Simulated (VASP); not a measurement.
A run of VASP 6.6.1 is set up as follows.

The input INCAR:

```
  ALGO = Normal
  EDIFF = 1E-6
  ENCUT = 600
  GGA = PE
  GGA_COMPAT = F
  ISIF = 2
  ISMEAR = 0
  LASPH = T
  LCHARG = F
  LREAL = F
  LWAVE = F
  NBANDS = 11
  NELM = 120
  PREC = Accurate
  SIGMA = 0.1
```

KPOINTS

```
k-points
0
Gamma
  6 6 6
```

The input POSCAR:

```
Mg2C
1.0
    0.0000000000      2.8879433700      2.8879433700
    2.8879433700      0.0000000000      2.8879433700
    2.8879433700      2.8879433700      0.0000000000
Mg C
2 1
Direct
    0.2500000000      0.2500000000      0.2500000000
    0.7500000000      0.7500000000      0.7500000000
    0.0000000000      0.0000000000      0.0000000000
```

Potentials or basis: VASP PAW PBE potentials, release 64 (Mg, C).

The run is started by

```console
$ cat potpaw_PBE.64/Mg/POTCAR potpaw_PBE.64/C/POTCAR > POTCAR
$ mpirun -np 1 vasp_std > vasp.out
```

Question: Predict the band gap on the k mesh.

Answer: 0.37 eV.

Question: Estimate the pressure.

Answer: -11.2 GPa.

Caveat: the cell stands under tension. A k mesh can miss the band edges.

Time and hardware: the PBE single point behind this (3 atoms in its input) took 27 s (wall time) on one MPI rank of Intel Xeon 8259CL. The host was shared, so the time is rough.
